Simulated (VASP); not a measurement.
# CoSi4Ru3 (Im-3m) in VASP: notebook

The runs below take CoSi4Ru3 through single point, with PBE.

Program: VASP 6.6.1. These are calculated values, not measurements. Logs are shortened: lines on timing, memory, paths and dates and some standing lists are left out, and cuts for length are marked.

## Step 1: The cell of the first run

Symmetry: Im-3m, No. 229, cubic system. The conventional cell has a = 5.823 Å, b = 5.823 Å, c = 5.823 Å, α = 90.00°, β = 90.00°, γ = 90.00°. Within 3.3 Å of Co (site symmetry m-3m) lie 8 Si at 2.52 Å and 6 Ru at 2.91 Å. Within 3.3 Å of Si (site symmetry -3m) lie 2 Co at 2.52 Å and 6 Ru at 2.52 Å and 6 Si at 2.91 Å. Within 3.3 Å of Ru (site symmetry 4/mmm) lie 8 Si at 2.52 Å and 2 Co at 2.91 Å and 4 Ru at 2.91 Å.

## Step 2: Single point, PBE, collinear spin, ferromagnetic start

The input, INCAR:

```
SYSTEM = CoSi4Ru3
ALGO = Normal ; EDIFF = 1E-6
ENCUT = 600 ; GGA = PE
GGA_COMPAT = .FALSE. ; ISIF = 2
ISMEAR = 0 ; ISPIN = 2
LASPH = .TRUE. ; LCHARG = .FALSE.
LMAXMIX = 4 ; LORBIT = 11
LREAL = .FALSE. ; LWAVE = .FALSE.
MAGMOM = 3 0 0 0 0 0 0 0 ; NBANDS = 48
NELM = 200 ; PREC = Accurate
SIGMA = 0.1
```

The input, KPOINTS:

```
k-points
0
G
  4 4 4
  0 0 0
```

The input, POSCAR:

```
CoSi4Ru3
1.0
   -2.9112998919      2.9112998919      2.9112998919
    2.9112998919     -2.9112998919      2.9112998919
    2.9112998919      2.9112998919     -2.9112998919
Co Si Ru
1 4 3
Direct
    0.0000000000      0.0000000000      0.0000000000
    0.5000000000      0.5000000000      0.5000000000
    0.0000000000      0.5000000000      0.0000000000
    0.5000000000      0.0000000000      0.0000000000
    0.0000000000      0.0000000000      0.5000000000
    0.5000000000      0.0000000000      0.5000000000
    0.0000000000      0.5000000000      0.5000000000
    0.5000000000      0.5000000000      0.0000000000
```

Potentials or basis: VASP PAW PBE potentials, release 64 (Co, Si, Ru_pv).

Launch:

```
cat potpaw_PBE.64/Co/POTCAR potpaw_PBE.64/Si/POTCAR potpaw_PBE.64/Ru_pv/POTCAR > POTCAR
mpirun -np 1 vasp_std > vasp.out
```

OUTCAR:

```text
SYSTEM = CoSi4Ru3
   EDIFF = 1E-6
   ENCUT = 600
   GGA = PE
   ISIF = 2
   ISMEAR = 0
   ISPIN = 2
   LASPH = .TRUE.
   LORBIT = 11
   LREAL = .FALSE.
   NELM = 200
   PREC = Accurate

 ion  position               nearest neighbor table
   1  0.000  0.000  0.000-   2 2.52   3 2.52   4 2.52   5 2.52   5 2.52   3 2.52   4 2.52   2 2.52
                             7 2.91   7 2.91   8 2.91   6 2.91   8 2.91   6 2.91
   2  0.500  0.500  0.500-   1 2.52   6 2.52   7 2.52   8 2.52   8 2.52   6 2.52   7 2.52   1 2.52
                             4 2.91   4 2.91   5 2.91   3 2.91   5 2.91   3 2.91
   3  0.000  0.500  0.000-   1 2.52   6 2.52   7 2.52   8 2.52   7 2.52   1 2.52   8 2.52   6 2.52
                             4 2.91   5 2.91   5 2.91   2 2.91   4 2.91   2 2.91
   4  0.500  0.000  0.000-   1 2.52   6 2.52   7 2.52   8 2.52   6 2.52   8 2.52   1 2.52   7 2.52
                             3 2.91   2 2.91   5 2.91   5 2.91   3 2.91   2 2.91
   5  0.000  0.000  0.500-   1 2.52   6 2.52   7 2.52   8 2.52   1 2.52   7 2.52   6 2.52   8 2.52
                             3 2.91   3 2.91   4 2.91   4 2.91   2 2.91   2 2.91
   6  0.500  0.000  0.500-   2 2.52   3 2.52   4 2.52   5 2.52   4 2.52   2 2.52   5 2.52   3 2.52
                             7 2.91   8 2.91   8 2.91   1 2.91   7 2.91   1 2.91
   7  0.000  0.500  0.500-   2 2.52   3 2.52   4 2.52   5 2.52   3 2.52   5 2.52   2 2.52   4 2.52
                             6 2.91   1 2.91   8 2.91   8 2.91   6 2.91   1 2.91
   8  0.500  0.500  0.000-   2 2.52   3 2.52   4 2.52   5 2.52   2 2.52   4 2.52   3 2.52   5 2.52
                             6 2.91   6 2.91   7 2.91   7 2.91   1 2.91   1 2.91

  LATTYP: Found a body centered cubic cell.
 ALAT       =     5.8225997838

  Lattice vectors:

 A1 = (  -2.9112998919,   2.9112998919,   2.9112998919)
 A2 = (   2.9112998919,  -2.9112998919,   2.9112998919)
 A3 = (   2.9112998919,   2.9112998919,  -2.9112998919)

Analysis of symmetry for initial positions (statically):
=====================================================================
 Subroutine PRICEL returns:
 Original cell was already a primitive cell.

 Routine SETGRP: Setting up the symmetry group for a
 body centered cubic supercell.

 Subroutine GETGRP returns: Found 48 space group operations
 (whereof 48 operations were pure point group operations)
 out of a pool of 48 trial point group operations.

The static configuration has the point symmetry O_h .

Analysis of symmetry for dynamics (positions and initial velocities):
=====================================================================
 Subroutine PRICEL returns:
 Original cell was already a primitive cell.

 Routine SETGRP: Setting up the symmetry group for a
 body centered cubic supercell.

 Subroutine GETGRP returns: Found 48 space group operations
 (whereof 48 operations were pure point group operations)
 out of a pool of 48 trial point group operations.

The dynamic configuration has the point symmetry O_h .

Analysis of structural, dynamic, and magnetic symmetry:
=====================================================================
 Subroutine PRICEL returns:
 Original cell was already a primitive cell.

 Routine SETGRP: Setting up the symmetry group for a
 body centered cubic supercell.

 Subroutine GETGRP returns: Found 48 space group operations
 (whereof 48 operations were pure point group operations)
 out of a pool of 48 trial point group operations.

The overall configuration has the point symmetry O_h .

 Subroutine INISYM returns: Found 48 space group operations
 (whereof 48 operations are pure point group operations),
 and found     1 'primitive' translations

----------------------------------------------------------------------------------------

                                     Primitive cell

  volume of cell :      98.7008

  direct lattice vectors                    reciprocal lattice vectors
    -2.911299892  2.911299892  2.911299892     0.000000000  0.171744588  0.171744588
     2.911299892 -2.911299892  2.911299892     0.171744588  0.000000000  0.171744588
     2.911299892  2.911299892 -2.911299892     0.171744588  0.171744588  0.000000000

  length of vectors
     5.042519329  5.042519329  5.042519329     0.242883525  0.242883525  0.242883525

  position of ions in fractional coordinates (direct lattice)
     0.000000000  0.000000000  0.000000000
     0.500000000  0.500000000  0.500000000
     0.000000000  0.500000000  0.000000000
     0.500000000  0.000000000  0.000000000
     0.000000000  0.000000000  0.500000000
     0.500000000  0.000000000  0.500000000
     0.000000000  0.500000000  0.500000000
     0.500000000  0.500000000  0.000000000

  ion indices of the primitive-cell ions
   primitive index   ion index
                 1           1
                 2           2
                 3           3
                 4           4
                 5           5
                 6           6
                 7           7
                 8           8

----------------------------------------------------------------------------------------

 KPOINTS: k-points

Automatic generation of k-mesh.
 Grid dimensions read from file:
 generate k-points for:    4    4    4

 Generating k-lattice:

  Cartesian coordinates                     Fractional coordinates (reciprocal lattice)
     0.000000000  0.042936147  0.042936147     0.250000000  0.000000000  0.000000000
     0.042936147  0.000000000  0.042936147     0.000000000  0.250000000  0.000000000
     0.042936147  0.042936147  0.000000000     0.000000000  0.000000000  0.250000000

  Length of vectors
     0.060720881  0.060720881  0.060720881

  Shift w.r.t. Gamma in fractional coordinates (k-lattice)
     0.000000000  0.000000000  0.000000000

 Subroutine IBZKPT returns following result:
 ===========================================

 Found      8 irreducible k-points:

 Following reciprocal coordinates:
            Coordinates               Weight
  0.000000  0.000000  0.000000      1.000000
  0.250000  0.000000  0.000000     12.000000
  0.500000  0.000000  0.000000      6.000000
  0.250000  0.250000  0.000000     24.000000
  0.250000  0.250000  0.250000      2.000000
 -0.250000  0.250000  0.250000      6.000000
  0.500000  0.500000  0.250000     12.000000
  0.500000  0.500000  0.500000      1.000000
   k-points           NKPTS =      8   k-points in BZ     NKDIM =      8   number of bands    NBANDS=     48
   number of dos      NEDOS =    301   number of ions     NIONS =      8
   total plane-waves  NPLWV =  64000
   dimension x,y,z NGX =    40 NGY =   40 NGZ =   40
   dimension x,y,z NGXF=    80 NGYF=   80 NGZF=   80
   ions per type =               1   4   3
   NGX,Y,Z   is equivalent  to a cutoff of  13.19, 13.19, 13.19 a.u.
   NGXF,Y,Z  is equivalent  to a cutoff of  26.38, 26.38, 26.38 a.u.
 SYSTEM =  CoSi4Ru3
   PREC   = accura    normal or accurate (medium, high low for compatibility)
   ISTART =      0    job   : 0-new  1-cont  2-samecut
   ICHARG =      2    charge: 1-file 2-atom 10-const
   ISPIN  =      2    spin polarized calculation?
   LNONCOLLINEAR =      F non collinear calculations
   LSORBIT =      F    spin-orbit coupling
   LASPH  =      T    aspherical Exc in radial PAW
   ENCUT  =  600.0 eV  44.10 Ry    6.64 a.u.  10.07 10.07 10.07*2*pi/ulx,y,z
   NELM   =    200;   NELMIN=  2; NELMDL= -5     # of ELM steps
   EDIFF  = 0.1E-05   stopping-criterion for ELM
   LREAL  =      F    real-space projection
   EDIFFG = 0.1E-04   stopping-criterion for IOM
   NSW    =      0    number of steps for IOM
   IBRION =     -1    ionic relax: 0-MD 1-quasi-New 2-CG
   NFREE  =      0    steps in history (QN), initial steepest desc. (CG)
   ISIF   =      2    stress and relaxation
   ISYM   =      2    0-nonsym 1-usesym 2-fastsym
   POTIM  = 0.5000    time-step for ionic-motion
   TEBEG  =    0.0;   TEEND  =   0.0 temperature during run
   PSTRESS=    0.0 pullay stress
   NELECT =      67.0000    total number of electrons
   NUPDOWN=      -1.0000    fix difference up-down
   EMIN   =  10.00;   EMAX   =-10.00  energy-range for DOS
   EFERMI =   0.00;   METHOD = LEGACY
   ISMEAR =     0;   SIGMA  =   0.10  broadening in eV -4-tet -1-fermi 0-gaus
   EFERMI_NEDOS =   21; number of points for ismear=-14 and -15
   IALGO  =     38    algorithm
   IMIX   =      4    mixing-type and parameters
     AMIX     =   0.40;   BMIX     =  1.00
     AMIX_MAG =   1.60;   BMIX_MAG =  1.00
  volume/ion in A,a.u.               =      12.34        83.26
  Fermi-wavevector in a.u.,A,eV,Ry     =   1.438775  2.718890 28.165052  2.070073
  Thomas-Fermi vector in A             =   2.557704
   LORBIT       =     11    0 simple, 1 ext, 2 COOP (PROOUT), +10 PAW based schemes
   GGA     = PE    functional components
   LHFCALC =     F    Hartree Fock is set to
   AEXX    =    0.0000 exact exchange contribution
   IVDW    =     0    specifies the selected vdW correction
   LEPSILON=     F    determine dielectric tensor
   LRPA    =     F    only Hartree local field effects (RPA)
 spin polarized calculation
 Gauss-broadening in eV      SIGMA  =   0.10
  energy-cutoff  :      600.00
  volume of cell :       98.70
 maximum number of plane-waves:      3352
   NGX = 21   NGY = 21   NGZ = 21

 number of electron      67.0000018 magnetization       0.8735674

 Free energy of the ion-electron system (eV)
  ---------------------------------------------------
  ext. energy  EPLUGINS =         0.00000000
  ---------------------------------------------------
  free energy    TOTEN  =       -60.63763364 eV

  energy without entropy =      -60.62782684  energy(sigma->0) =      -60.63273024

 E-fermi :  12.9834     XC(G=0): -13.0238

 val. band max:       12.9369662174   @ k =   0.5000   0.5000   0.2500
 cond. band min:      13.0538827942   @ k =   0.5000   0.5000   0.2500
 fundamental gap:      0.1169165768
 Fermi energy:        12.9834159533

 spin component 1

 k-point     1 :       0.0000    0.0000    0.0000
  band No.  band energies     occupation
      1     -30.3385      1.00000
      2     -30.3385      1.00000
      3     -30.3385      1.00000
      4     -30.1642      1.00000
      5     -30.1642      1.00000
      6     -30.1642      1.00000
[... 37 lines left out ...]
     44      16.6641      0.00000
     45      16.6641      0.00000
[... 294 lines left out ...]
      4     -30.1582      1.00000
      5     -30.1582      1.00000
      6     -30.1582      1.00000
[... 37 lines left out ...]
     44      18.5749      0.00000
     45      18.5749      0.00000
 Fermi energy:        12.9834159533

 spin component 2

 k-point     1 :       0.0000    0.0000    0.0000
  band No.  band energies     occupation
      1     -30.2968      1.00000
      2     -30.2968      1.00000
      3     -30.2968      1.00000
      4     -30.0737      1.00000
      5     -30.0737      1.00000
      6     -30.0737      1.00000
[... 37 lines left out ...]
     44      16.7852      0.00000
     45      16.7852      0.00000
[... 294 lines left out ...]
      4     -30.0653      1.00000
      5     -30.0653      1.00000
      6     -30.0653      1.00000
[... 37 lines left out ...]
     44      18.5625      0.00000
     45      18.5625      0.00000
 [bands above 45 left out]

------------------------ aborting loop because EDIFF is reached ----------------------------------------

  FORCE on cell =-STRESS in cart. coord.  units (eV):
  Direction    XX          YY          ZZ          XY          YZ          ZX
  --------------------------------------------------------------------------------------
  -------------------------------------------------------------------------------------
  Total        0.0198422      0.0198422      0.0198422      0.0000000      0.0000000      0.0000000
  in kB        0.3220921      0.3220921      0.3220921      0.0000000      0.0000000      0.0000000
  external PRESSURE =       0.3220921 kB  Pullay stress =       0.0000000 kB

 VOLUME and BASIS-vectors are now :
 -----------------------------------------------------------------------------
  energy-cutoff  :      600.00
  volume of cell :       98.70
      direct lattice vectors                 reciprocal lattice vectors
    -2.911299892  2.911299892  2.911299892     0.000000000  0.171744588  0.171744588
     2.911299892 -2.911299892  2.911299892     0.171744588  0.000000000  0.171744588
     2.911299892  2.911299892 -2.911299892     0.171744588  0.171744588  0.000000000

 POSITION                                       TOTAL-FORCE (eV/Angst)
 -----------------------------------------------------------------------------------
      0.00000      0.00000      0.00000         0.000000      0.000000     -0.000000
      1.45565      1.45565      1.45565         0.000000      0.000000     -0.000000
      1.45565     -1.45565      1.45565         0.000000      0.000000     -0.000000
     -1.45565      1.45565      1.45565         0.000000      0.000000     -0.000000
      1.45565      1.45565     -1.45565         0.000000      0.000000     -0.000000
      0.00000      2.91130      0.00000         0.000000     -0.000000      0.000000
      2.91130      0.00000      0.00000        -0.000000     -0.000000      0.000000
      0.00000      0.00000      2.91130        -0.000000     -0.000000      0.000000
 -----------------------------------------------------------------------------------
    total drift:                               -0.000000     -0.000000      0.000000

  FREE ENERGIE OF THE ION-ELECTRON SYSTEM (eV)
  ---------------------------------------------------
  free  energy   TOTEN  =       -60.6376336429 eV

  energy  without entropy=      -60.6278268450  energy(sigma->0) =      -60.63273024

 total charge

# of ion       s       p       d       tot
------------------------------------------
    1        0.382   0.498   7.465   8.345
    2        0.734   0.828   0.000   1.562
    3        0.734   0.828   0.000   1.562
    4        0.734   0.828   0.000   1.562
    5        0.734   0.828   0.000   1.562
    6        0.336   6.306   6.246  12.888
    7        0.336   6.306   6.246  12.888
    8        0.336   6.306   6.246  12.888
--------------------------------------------------
tot          4.326  22.729  26.203  53.258

 magnetization (x)

# of ion       s       p       d       tot
------------------------------------------
    1        0.004  -0.002   0.723   0.725
    2       -0.001  -0.000   0.000  -0.001
    3       -0.001  -0.000   0.000  -0.001
    4       -0.001  -0.000   0.000  -0.001
    5       -0.001  -0.000   0.000  -0.001
    6        0.002  -0.003   0.072   0.071
    7        0.002  -0.003   0.072   0.071
    8        0.002  -0.003   0.072   0.071
--------------------------------------------------
tot          0.008  -0.011   0.940   0.937
```

It took 3.3 min on 1 thread of Oxide Virtual Turin-like, shared host; peak memory 0.28 GiB.

Results:

| Item | Value |
| --- | --- |
| Free energy | -60.6376 eV |
| Pressure | 0.0 GPa |
| Net moment | 0.87 μB per cell |
| Site moments | Co +0.72; Si -0.00; Ru +0.07 μB |
| Valence electrons inside the program's atomic spheres | Co 8.35; Si 1.56; Ru 12.89 |

Levels at points of the mesh, in eV from the Fermi level:
Spin up:
| k point | band 31 | band 32 | band 33 | band 34 | band 35 | band 36 | band 37 | band 38 |
| --- | --- | --- | --- | --- | --- | --- | --- | --- |
| (0.00, 0.00, 0.00) | -1.28 | -1.28 | -1.28 | -0.57 | -0.57 | 0.48 | 2.50 | 2.50 |
| (0.50, 0.00, 0.00) | -1.91 | -1.38 | -1.29 | -0.10 | 0.38 | 1.10 | 1.20 | 1.78 |
| (0.50, 0.50, 0.50) | -1.05 | -0.64 | -0.64 | 0.78 | 0.78 | 0.90 | 2.27 | 2.27 |
Spin down:
| k point | band 29 | band 30 | band 31 | band 32 | band 33 | band 34 | band 35 | band 36 | band 37 | band 38 |
| --- | --- | --- | --- | --- | --- | --- | --- | --- | --- | --- |
| (0.00, 0.00, 0.00) | -2.18 | -2.18 | -1.08 | -1.08 | -1.08 | 0.17 | 0.17 | 0.53 | 2.49 | 2.49 |
| (0.50, 0.00, 0.00) | -1.96 | -1.89 | -1.63 | -1.37 | -1.14 | 0.52 | 0.73 | 1.19 | 1.23 | 1.81 |
| (0.50, 0.50, 0.50) | -0.84 | -0.84 | -0.84 | 0.20 | 0.20 | 0.85 | 0.85 | 1.04 | 2.27 | 2.27 |

Caveat: the k points lie up to 0.38 Å⁻¹ apart.

## Step 3: Single point, PBE, collinear spin, ferromagnetic start

This run uses another cell than the first one, of 13.92 Å³/atom.

The input, INCAR:

```
SYSTEM = CoSi4Ru3
PREC = Accurate
ENCUT = 600
EDIFF = 1E-6
ISMEAR = 0
SIGMA = 0.1
LREAL = .False.
LASPH = .True.
NELM = 200
ALGO = Normal
ISIF = 2
LWAVE = .False.
LCHARG = .True.
ISPIN = 2
MAGMOM = 3 0 0 0 0 0 0 0
LORBIT = 11
LMAXMIX = 4
GGA = PE
LELF = .True.
LVHAR = .True.
NBANDS = 48
GGA_COMPAT = .False.
```

The input, KPOINTS:

```
regular mesh
0
Gamma
  4 4 4
  0 0 0
```

POSCAR, as its differences from that of step 2:

```diff
@@ -2,5 +2,5 @@
 1.0
-   -2.9112998919      2.9112998919      2.9112998919
-    2.9112998919     -2.9112998919      2.9112998919
-    2.9112998919      2.9112998919     -2.9112998919
+   -3.0307800600      3.0307800600      3.0307800600
+    3.0307800600     -3.0307800600      3.0307800600
+    3.0307800600      3.0307800600     -3.0307800600
 Co Si Ru
```

Potentials or basis: VASP PAW PBE potentials, release 64 (Co, Si, Ru_pv).

Launch:

```
cat potpaw_PBE.64/Co/POTCAR potpaw_PBE.64/Si/POTCAR potpaw_PBE.64/Ru_pv/POTCAR > POTCAR
mpirun -np 1 vasp_std > vasp.out
```

Wall time 5.1 min (1 thread of Oxide Virtual Turin-like, shared host); peak memory 0.33 GiB.

The run converged. Its results:

* Free energy: -59.6526 eV
* Pressure: -22.3 GPa
* Net moment: 0.93 μB per cell
* Site moments: Co +0.88; Si -0.00; Ru +0.06 μB
* Valence electrons inside the program's atomic spheres: Co 8.12; Si 1.49; Ru 12.66

Levels at points of the mesh, in eV from the Fermi level:
Spin up:
| k point | band 31 | band 32 | band 33 | band 34 | band 35 | band 36 | band 37 | band 38 |
| --- | --- | --- | --- | --- | --- | --- | --- | --- |
| (0.00, 0.00, 0.00) | -1.08 | -1.08 | -1.08 | -0.56 | -0.56 | 0.40 | 1.86 | 1.86 |
| (0.50, 0.00, 0.00) | -1.55 | -1.10 | -1.08 | -0.15 | 0.35 | 0.95 | 1.06 | 1.31 |
| (0.50, 0.50, 0.50) | -0.90 | -0.65 | -0.65 | 0.65 | 0.65 | 0.74 | 2.37 | 2.37 |
Spin down:
```csv
k point,band 30,band 31,band 32,band 33,band 34,band 35,band 36,band 37
"(0.00, 0.00, 0.00)",-1.75,-0.84,-0.84,-0.84,0.26,0.26,0.44,1.93
"(0.50, 0.00, 0.00)",-1.54,-1.30,-1.11,-0.90,0.54,0.73,1.01,1.09
"(0.50, 0.50, 0.50)",-0.65,-0.65,0.30,0.30,0.71,0.71,0.87,2.36
```

Caveat: the k points lie up to 0.37 Å⁻¹ apart.
